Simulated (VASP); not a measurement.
CdHg3Se4, 8 atoms in the cell. It takes space group I-42m (No. 121, tetragonal). The conventional cell has a = 6.245 Å, b = 6.245 Å, c = 12.492 Å, α = 90.00°, β = 90.00°, γ = 90.00°. Within 3.5 Å of Cd (site symmetry -42m) lie 4 Se at 2.69 Å. Within 3.6 Å of Hg (site symmetry -4) lie 4 Se at 2.71 Å. Within 3.6 Å of Hg (site symmetry -42m) lie 4 Se at 2.71 Å. Within 3.5 Å of Se (site symmetry m) lie 1 Cd at 2.69 Å and 3 Hg at 2.71 Å. 

- Program: VASP 6.6.1
- Task: single point
- Functional: PBE
- Potentials or basis: VASP PAW PBE potentials, release 64 (Cd, Hg, Se)
- Cutoff: 500 eV
- k mesh: 8 × 8 × 8
- Occupations: fermi-dirac, width 0.15 eV
- Spin: no spin polarisation
- Dipole correction: no
- Further INCAR settings: ALGO = Normal; EDIFF = 1e-06; NBANDS = 46

Potentials or basis: VASP PAW PBE potentials, release 64 (Cd, Hg, Se).

Run with:

```sh
$ cat potpaw_PBE.64/Cd/POTCAR potpaw_PBE.64/Hg/POTCAR potpaw_PBE.64/Se/POTCAR > POTCAR
$ mpirun -np 1 vasp_std > vasp.out
```

Hardware: 1 thread of AMD EPYC 9755 128-Core Processor, on a shared host.

Estimate the wall time of this run.

It took 16 min on 1 thread of AMD EPYC 9755 128-Core Processor, with other jobs on the host, peak memory 0.77 GiB. Counts: scf iterations 14, k points 59.
